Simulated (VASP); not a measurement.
# Ta (Im-3m) in VASP: a series of runs

Ta is run at these levels: RPBE; tasks: single point.

Program: VASP 6.6.1. These are calculated values, not measurements. Logs are shortened: lines on timing, memory, paths and dates and some standing lists are left out, and cuts for length are marked.

## (1) The cell of the first run

The structure is cubic, space group Im-3m (No. 229). Conventional cell: a = 3.337 Å, b = 3.337 Å, c = 3.337 Å, α = 90.00°, β = 90.00°, γ = 90.00°. Ta (site symmetry m-3m) has 14 Ta at 2.89 to 3.34 Å within 3.8 Å.

## (2) Single point, RPBE

Input file INCAR:

```
SYSTEM = Ta
PREC = Accurate ; ENCUT = 500
EDIFF = 1E-6 ; ISMEAR = 0
SIGMA = 0.1 ; LREAL = .False.
LASPH = .True. ; NELM = 120
ALGO = Normal ; ISIF = 2
LWAVE = .False. ; LCHARG = .False.
GGA = RP ; NBANDS = 12
GGA_COMPAT = .False.
```

Input file KPOINTS:

```
Automatic mesh
0
Gamma
  14 14 14
  0 0 0
```

Input file POSCAR:

```
Ta
1.0
   -1.6686957746      1.6686957746      1.6686957746
    1.6686957746     -1.6686957746      1.6686957746
    1.6686957746      1.6686957746     -1.6686957746
Ta
1
Direct
    0.0000000000      0.0000000000      0.0000000000
```

Potentials or basis: VASP PAW PBE potentials, release 64 (Ta_pv).

Command:

```sh
> cat potpaw_PBE.64/Ta_pv/POTCAR > POTCAR
> mpirun -np 1 vasp_std > vasp.out
```

OUTCAR:

```text
SYSTEM = Ta
   PREC = Accurate
   ENCUT = 500
   EDIFF = 1E-6
   ISMEAR = 0
   LREAL = .False.
   LASPH = .True.
   NELM = 120
   ISIF = 2
   GGA = RP

 ion  position               nearest neighbor table
   1  0.000  0.000  0.000-

  LATTYP: Found a body centered cubic cell.
 ALAT       =     3.3373915492

  Lattice vectors:

 A1 = (  -1.6686957746,   1.6686957746,   1.6686957746)
 A2 = (   1.6686957746,  -1.6686957746,   1.6686957746)
 A3 = (   1.6686957746,   1.6686957746,  -1.6686957746)

Analysis of symmetry for initial positions (statically):
=====================================================================
 Subroutine PRICEL returns:
 Original cell was already a primitive cell.

 Routine SETGRP: Setting up the symmetry group for a
 body centered cubic supercell.

 Subroutine GETGRP returns: Found 48 space group operations
 (whereof 48 operations were pure point group operations)
 out of a pool of 48 trial point group operations.

The static configuration has the point symmetry O_h .

Analysis of symmetry for dynamics (positions and initial velocities):
=====================================================================
 Subroutine PRICEL returns:
 Original cell was already a primitive cell.

 Routine SETGRP: Setting up the symmetry group for a
 body centered cubic supercell.

 Subroutine GETGRP returns: Found 48 space group operations
 (whereof 48 operations were pure point group operations)
 out of a pool of 48 trial point group operations.

The dynamic configuration has the point symmetry O_h .

 Subroutine INISYM returns: Found 48 space group operations
 (whereof 48 operations are pure point group operations),
 and found     1 'primitive' translations

----------------------------------------------------------------------------------------

                                     Primitive cell

  volume of cell :      18.5862

  direct lattice vectors                    reciprocal lattice vectors
    -1.668695775  1.668695775  1.668695775     0.000000000  0.299635205  0.299635205
     1.668695775 -1.668695775  1.668695775     0.299635205  0.000000000  0.299635205
     1.668695775  1.668695775 -1.668695775     0.299635205  0.299635205  0.000000000

  length of vectors
     2.890265864  2.890265864  2.890265864     0.423748170  0.423748170  0.423748170

  position of ions in fractional coordinates (direct lattice)
     0.000000000  0.000000000  0.000000000

  ion indices of the primitive-cell ions
   primitive index   ion index
                 1           1

----------------------------------------------------------------------------------------

 KPOINTS: Automatic mesh

Automatic generation of k-mesh.
 Grid dimensions read from file:
 generate k-points for:   14   14   14

 Generating k-lattice:

  Cartesian coordinates                     Fractional coordinates (reciprocal lattice)
     0.000000000  0.021402515  0.021402515     0.071428571  0.000000000  0.000000000
     0.021402515  0.000000000  0.021402515     0.000000000  0.071428571  0.000000000
     0.021402515  0.021402515  0.000000000     0.000000000  0.000000000  0.071428571

  Length of vectors
     0.030267726  0.030267726  0.030267726

  Shift w.r.t. Gamma in fractional coordinates (k-lattice)
     0.000000000  0.000000000  0.000000000

 Subroutine IBZKPT returns following result:
 ===========================================

 Found    104 irreducible k-points:

 Following reciprocal coordinates:
            Coordinates               Weight
  0.000000  0.000000  0.000000      1.000000
  0.071429  0.000000  0.000000     12.000000
  0.142857  0.000000  0.000000     12.000000
  0.214286  0.000000  0.000000     12.000000
  0.285714  0.000000  0.000000     12.000000
  0.357143  0.000000  0.000000     12.000000
[... 16 lines left out ...]
  0.285714  0.285714  0.000000     24.000000
  0.357143  0.285714  0.000000     24.000000
 [... further k-points ...]
   k-points           NKPTS =    104   k-points in BZ     NKDIM =    104   number of bands    NBANDS=     12
   number of dos      NEDOS =    301   number of ions     NIONS =      1
   total plane-waves  NPLWV =  13824
   dimension x,y,z NGX =    24 NGY =   24 NGZ =   24
   dimension x,y,z NGXF=    48 NGYF=   48 NGZF=   48
   ions per type =               1
   NGX,Y,Z   is equivalent  to a cutoff of  13.80, 13.80, 13.80 a.u.
   NGXF,Y,Z  is equivalent  to a cutoff of  27.61, 27.61, 27.61 a.u.
 SYSTEM =  Ta
   PREC   = accura    normal or accurate (medium, high low for compatibility)
   ISTART =      0    job   : 0-new  1-cont  2-samecut
   ICHARG =      2    charge: 1-file 2-atom 10-const
   ISPIN  =      1    spin polarized calculation?
   LNONCOLLINEAR =      F non collinear calculations
   LSORBIT =      F    spin-orbit coupling
   LASPH  =      T    aspherical Exc in radial PAW
   ENCUT  =  500.0 eV  36.75 Ry    6.06 a.u.   5.27  5.27  5.27*2*pi/ulx,y,z
   NELM   =    120;   NELMIN=  2; NELMDL= -5     # of ELM steps
   EDIFF  = 0.1E-05   stopping-criterion for ELM
   LREAL  =      F    real-space projection
   EDIFFG = 0.1E-04   stopping-criterion for IOM
   NSW    =      0    number of steps for IOM
   IBRION =     -1    ionic relax: 0-MD 1-quasi-New 2-CG
   NFREE  =      0    steps in history (QN), initial steepest desc. (CG)
   ISIF   =      2    stress and relaxation
   ISYM   =      2    0-nonsym 1-usesym 2-fastsym
   POTIM  = 0.5000    time-step for ionic-motion
   TEBEG  =    0.0;   TEEND  =   0.0 temperature during run
   PSTRESS=    0.0 pullay stress
   NELECT =      11.0000    total number of electrons
   NUPDOWN=      -1.0000    fix difference up-down
   EMIN   =  10.00;   EMAX   =-10.00  energy-range for DOS
   EFERMI =   0.00;   METHOD = LEGACY
   ISMEAR =     0;   SIGMA  =   0.10  broadening in eV -4-tet -1-fermi 0-gaus
   EFERMI_NEDOS =   21; number of points for ismear=-14 and -15
   IALGO  =     38    algorithm
   IMIX   =      4    mixing-type and parameters
     AMIX     =   0.40;   BMIX     =  1.00
     AMIX_MAG =   1.60;   BMIX_MAG =  1.00
  volume/ion in A,a.u.               =      18.59       125.43
  Fermi-wavevector in a.u.,A,eV,Ry     =   1.374491  2.597411 25.704473  1.889225
  Thomas-Fermi vector in A             =   2.499913
   LORBIT       =      0    0 simple, 1 ext, 2 COOP (PROOUT), +10 PAW based schemes
   GGA     = RP    functional components
   LHFCALC =     F    Hartree Fock is set to
   AEXX    =    0.0000 exact exchange contribution
   IVDW    =     0    specifies the selected vdW correction
   LEPSILON=     F    determine dielectric tensor
   LRPA    =     F    only Hartree local field effects (RPA)
 non-spin polarized calculation
 Gauss-broadening in eV      SIGMA  =   0.10
  energy-cutoff  :      500.00
  volume of cell :       18.59
 maximum number of plane-waves:       490
 NGX is ok and might be reduce to    24

 number of electron      10.9999999 magnetization

 Free energy of the ion-electron system (eV)
  ---------------------------------------------------
  ext. energy  EPLUGINS =         0.00000000
  ---------------------------------------------------
  free energy    TOTEN  =       -11.32257473 eV

  energy without entropy =      -11.31798891  energy(sigma->0) =      -11.32028182

 E-fermi :   5.3423     XC(G=0): -12.4035

 val. band max:        5.3175401044   @ k =   0.1429   0.0714  -0.0000
 cond. band min:       5.3861431943   @ k =   0.0714   0.0714   0.0714
 fundamental gap:      0.0686030899
 Fermi energy:         5.3423473559

 k-point     1 :       0.0000    0.0000    0.0000
  band No.  band energies     occupation
      1     -27.9008      2.00000
      2     -27.9008      2.00000
      3     -27.9008      2.00000
      4      -2.4691      2.00000
      5       6.0766      0.00000
      6       6.0766      0.00000
      7       6.0766      0.00000
      8       9.2443      0.00000
      9       9.2443      0.00000
     10      20.1500      0.00000
     11      20.1500      0.00000
     12      20.1500      0.00000

 k-point     2 :       0.0714    0.0000    0.0000
  band No.  band energies     occupation
      1     -27.9571      2.00000
      2     -27.9183      2.00000
      3     -27.9010      2.00000
      4      -2.2506      2.00000
      5       5.9352      0.00000
      6       6.0328      0.00000
      7       6.2904      0.00000
      8       9.0224      0.00000
      9       9.2452      0.00000
     10      19.9775      0.00000
     11      20.3426      0.00000
     12      20.5353      0.00000

 k-point     3 :       0.1429    0.0000    0.0000
  band No.  band energies     occupation
      1     -28.1123      2.00000
      2     -27.9669      2.00000
      3     -27.9018      2.00000
      4      -1.6309      2.00000
      5       5.5649      0.00165
      6       5.8300      0.00000
      7       6.9213      0.00000
      8       8.6599      0.00000
      9       9.2668      0.00000
     10      19.9772      0.00000
     11      20.7379      0.00000
     12      21.6313      0.00000

 k-point     4 :       0.2143    0.0000    0.0000
  band No.  band energies     occupation
      1     -28.3301      2.00000
      2     -28.0365      2.00000
      3     -27.9029      2.00000
      4      -0.7283      2.00000
      5       5.0845      1.99973
      6       5.4401      0.16666
      7       7.9352      0.00000
      8       8.5869      0.00000
      9       9.3486      0.00000
     10      19.9766      0.00000
     11      20.6571      0.00000
     12      22.2411      0.00000

 k-point     5 :       0.2857    0.0000    0.0000
  band No.  band energies     occupation
      1     -28.5637      2.00000
      2     -28.1127      2.00000
      3     -27.9041      2.00000
      4       0.2162      2.00000
      5       4.6095      2.00000
      6       5.1761      1.98131
      7       8.8062      0.00000
      8       9.2656      0.00000
      9       9.5179      0.00000
     10      19.6475      0.00000
     11      19.9713      0.00000
     12      20.6815      0.00000
[... 228 lines left out ...]
      1     -28.7774      2.00000
      2     -28.3375      2.00000
      3     -28.0077      2.00000
      4       2.1866      2.00000
      5       4.0006      2.00000
      6       4.8450      2.00000
      7       8.8559      0.00000
      8      10.0308      0.00000
      9      13.2395      0.00000
     10      16.2935      0.00000
     11      19.7224      0.00000
     12      19.9797      0.00000

 k-point    22 :       0.3571    0.2143    0.0000
  band No.  band energies     occupation
      1     -28.8059      2.00000
      2     -28.4064      2.00000
      3     -28.0136      2.00000
      4       2.3275      2.00000
      5       4.0124      2.00000
      6       5.1274      1.99763
      7       9.0218      0.00000
      8      10.2014      0.00000
      9      14.5054      0.00000
     10      14.9483      0.00000
     11      18.7285      0.00000
     12      19.9793      0.00000

 k-point    23 :       0.2857    0.2857    0.0000
  band No.  band energies     occupation
      1     -28.7487      2.00000
      2     -28.4691      2.00000
      3     -28.0268      2.00000
      4       2.7192      2.00000
      5       3.9713      2.00000
      6       4.7415      2.00000
      7       9.2161      0.00000
      8       9.9569      0.00000
      9      14.6711      0.00000
     10      14.9436      0.00000
     11      18.7049      0.00000
     12      19.9791      0.00000

 k-point    24 :       0.3571    0.2857    0.0000
  band No.  band energies     occupation
      1     -28.7083      2.00000
      2     -28.5475      2.00000
      3     -28.0325      2.00000
      4       2.8711      2.00000
      5       4.1056      2.00000
      6       4.6075      2.00000
      7       9.4353      0.00000
      8       9.9796      0.00000
      9      13.9399      0.00000
     10      16.0066      0.00000
     11      17.7597      0.00000
     12      19.9791      0.00000

 [... further k-points ...]

------------------------ aborting loop because EDIFF is reached ----------------------------------------

  FORCE on cell =-STRESS in cart. coord.  units (eV):
  Direction    XX          YY          ZZ          XY          YZ          ZX
  --------------------------------------------------------------------------------------
  -------------------------------------------------------------------------------------
  Total        0.0012784      0.0012784      0.0012784      0.0000000      0.0000000     -0.0000000
  in kB        0.1102048      0.1102048      0.1102048      0.0000000      0.0000000     -0.0000000
  external PRESSURE =       0.1102048 kB  Pullay stress =       0.0000000 kB

 VOLUME and BASIS-vectors are now :
 -----------------------------------------------------------------------------
  energy-cutoff  :      500.00
  volume of cell :       18.59
      direct lattice vectors                 reciprocal lattice vectors
    -1.668695775  1.668695775  1.668695775     0.000000000  0.299635205  0.299635205
     1.668695775 -1.668695775  1.668695775     0.299635205  0.000000000  0.299635205
     1.668695775  1.668695775 -1.668695775     0.299635205  0.299635205  0.000000000

 POSITION                                       TOTAL-FORCE (eV/Angst)
 -----------------------------------------------------------------------------------
      0.00000      0.00000      0.00000         0.000000      0.000000      0.000000
 -----------------------------------------------------------------------------------
    total drift:                                0.000000      0.000000     -0.000000

  FREE ENERGIE OF THE ION-ELECTRON SYSTEM (eV)
  ---------------------------------------------------
  free  energy   TOTEN  =       -11.3225747301 eV

  energy  without entropy=      -11.3179889135  energy(sigma->0) =      -11.32028182
```

It took 14 s on 1 thread of Intel Xeon 8481C, shared host; peak memory 0.15 GiB.

Results:

- Free energy: -11.3226 eV
- Pressure: 0.0 GPa
- Band gap on the k mesh: zero (an odd number of electrons rules out a gap without spin polarisation)

Caveat: the PAW data sets were made with another functional, which shifts forces and pressure a little; spin-orbit coupling is left out, which moves the levels of the heavy elements.

(Continued in part 2 of 2.)

The gap in the log of VASP goes by the Fermi energy; the results here count the filled bands.